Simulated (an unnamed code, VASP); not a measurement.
**Rh: VASP beside the unnamed code**

The input POSCAR:

```
Rh
1.0
    2.6900143566      0.0000000000      0.0000000000
   -1.3450071783      2.3296207694      0.0000000000
    0.0000000000      0.0000000000      4.2956343300
Rh
2
Direct
    0.6666666667      0.3333333333      0.7500000000
    0.3333333333      0.6666666667      0.2500000000
```

File INCAR.step1:

```
ALGO = Normal ; EDIFF = 1E-4
ENCUT = 520 ; GGA = PE
ISMEAR = 0 ; LASPH = True
LCHARG = False ; LREAL = False
LWAVE = True ; NBANDS = 22
NELM = 80 ; PREC = Accurate
SIGMA = 0.15
```

File INCAR.step2:

```
ALGO = Normal ; EDIFF = 1E-7
ENCUT = 520 ; ISIF = 2
ISMEAR = 0 ; ISTART = 1
LASPH = True ; LCHARG = True
LELF = True ; LMIXTAU = True
LREAL = False ; LVHAR = True
LWAVE = False ; METAGGA = R2SCAN
NBANDS = 22 ; NELM = 80
PREC = Accurate ; SIGMA = 0.15
```

KPOINTS

```
k-points
0
Gamma
  18 18 12
```

Input for the unnamed code:

```yaml
crystal:
  lattice:
    - [2.6900143566, 0.0, 0.0]
    - [-1.3450071783, 2.3296207694, 0.0]
    - [0.0, 0.0, 4.29563433]
  atoms:
    - { symbol: Rh, position: [0.6666666667, 0.3333333333, 0.75] }
    - { symbol: Rh, position: [0.3333333333, 0.6666666667, 0.25] }
basis:
  ecutwfc: 500
kpoints:
  mp_grid: { grid: [18, 18, 12] }
hamiltonian:
  xc: r2scan
scf:
  occupations: { method: gaussian, width: 0.15 }
output:
  forces: true
  stress: true
  eigenvalues: true
```

Change from the starting cell: strain -0.015 along x and y, -0.030 along z, atoms carried along.

Alike in both runs: task single point; functional r2SCAN; k mesh 18 × 18 × 12; occupations gaussian, width 0.15 eV; no spin polarisation.

```csv
,VASP,unnamed code
version,VASP 6.6.1,unnamed code
potentials or method,"VASP PAW PBE potentials, release 64 (Rh_pv)","scalar-relativistic, plane waves, PAW"
plane-wave cutoff (eV),520,500
valence electrons in the cell,30,34
```

```csv
,VASP,unnamed code,unnamed code less VASP
gap on the k mesh at the Fermi level (eV),none,none,-
pressure (GPa),8.1,6.8,-1.37
"traceless stress, the component that is largest in VASP (GPa)",2.01,1.92,-0.086
```

VASP's potentials were made for PBE, not for r2SCAN. A gap of «none» marks a metal or a gap that the smearing closes. VASP's potentials hold 30 valence electrons a cell and the unnamed code's 34, so a difference there can come from the potentials and not from the codes.

How long it took:

- unnamed code: 13 s of wall time on 1 thread of an Intel Xeon Platinum 8488C (Sapphire Rapids), started by `dft run input.yaml --threads 1 --pin off --max-ram 2560MiB --backend cpu --events-out ev --progress --plain --runs-dir out`.

Each time is that of a single run on a shared host, so it is rough. A time includes anything else that the run computed. The unnamed code was a development build.
